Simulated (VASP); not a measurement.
SrTiO3, 5 atoms in the cell. The structure is cubic, space group Pm-3m (No. 221). Conventional cell: a = 3.913 Å, b = 3.913 Å, c = 3.913 Å, α = 90.00°, β = 90.00°, γ = 90.00°. Sr (site symmetry m-3m) has 12 O at 2.77 Å and 8 Ti at 3.39 Å within 3.6 Å. Ti (site symmetry m-3m) has 6 O at 1.96 Å within 2.6 Å. O (site symmetry 4/mmm) has 2 Ti at 1.96 Å within 2.6 Å. 

* Program: VASP 6.6.1
* Task: relaxation of cell and atoms
* Functional: r2SCAN
* Potentials or basis: VASP PAW PBE potentials, release 64 (Sr_sv, Ti_sv, O)
* Cutoff: 660 eV
* k mesh: 6 × 6 × 6
* Occupations: gaussian, width 0.02 eV
* Spin: no spin polarisation
* Dipole correction: no
* Further INCAR settings: ALGO = Normal; EDIFF = 1e-07; IBRION = 2; EDIFFG = -0.002; NSW = 100; ISIF = 3

Potentials or basis: VASP PAW PBE potentials, release 64 (Sr_sv, Ti_sv, O).

The run is started by

```bash
$ cat potpaw_PBE.64/Sr_sv/POTCAR potpaw_PBE.64/Ti_sv/POTCAR potpaw_PBE.64/O/POTCAR > POTCAR
$ cp INCAR.step1 INCAR
$ mpirun -np 1 vasp_std > vasp.out
$ cp INCAR.step2 INCAR
$ mpirun -np 1 vasp_std > vasp.out
```

Hardware: 1 thread of Intel Xeon 8259CL (shared host).

Problem. How long does it take, and how much memory?

Solution. Wall time 16 min on 1 thread of Intel Xeon 8259CL (shared host), peak memory 0.25 GiB. Counts: k points 20, ion steps 3.
